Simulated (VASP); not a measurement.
Input of a VASP 6.6.1 run:

Contents of INCAR:

```
PREC = Accurate
ENCUT = 600
EDIFF = 1E-6
ISMEAR = 0
SIGMA = 0.02
LREAL = F
LASPH = T
NELM = 120
ALGO = Normal
ISIF = 2
LWAVE = F
LCHARG = F
GGA = PS
NBANDS = 11
GGA_COMPAT = F
```

The input KPOINTS:

```
regular mesh
0
Gamma
  6 6 6
```

The input POSCAR:

```
MgSe
1.0
   -0.0237482504      2.9744683661      2.9982166166
    2.9744683661     -0.0237482504      2.9982166166
    2.9507201157      2.9507201157      0.0000000000
Mg Se
1 1
Direct
   -0.0014704063     -0.0014704063      0.0014704063
    0.2514704063      0.2514704063      0.2485295937
```

Potentials or basis: VASP PAW PBE potentials, release 64 (Mg, Se).

The run is started by

```console
$ cat potpaw_PBE.64/Mg/POTCAR potpaw_PBE.64/Se/POTCAR > POTCAR
$ mpirun -np 1 vasp_std > vasp.out
```

(1) Predict the band gap on the k mesh.

(2) What does it give for the pressure?

## Answers

(1) 2.40 eV.

(2) -0.7 GPa.

Caveat: the cell differs from its parent crystal (strained cell); the PAW data sets were made with another functional, which shifts forces and pressure a little.

Time and hardware: the PBEsol single point behind this (2 atoms in its input) took 34 s (wall time) on one MPI rank of AMD EPYC 7R43 (Zen 3). The host was shared with other jobs, which can slow a run.
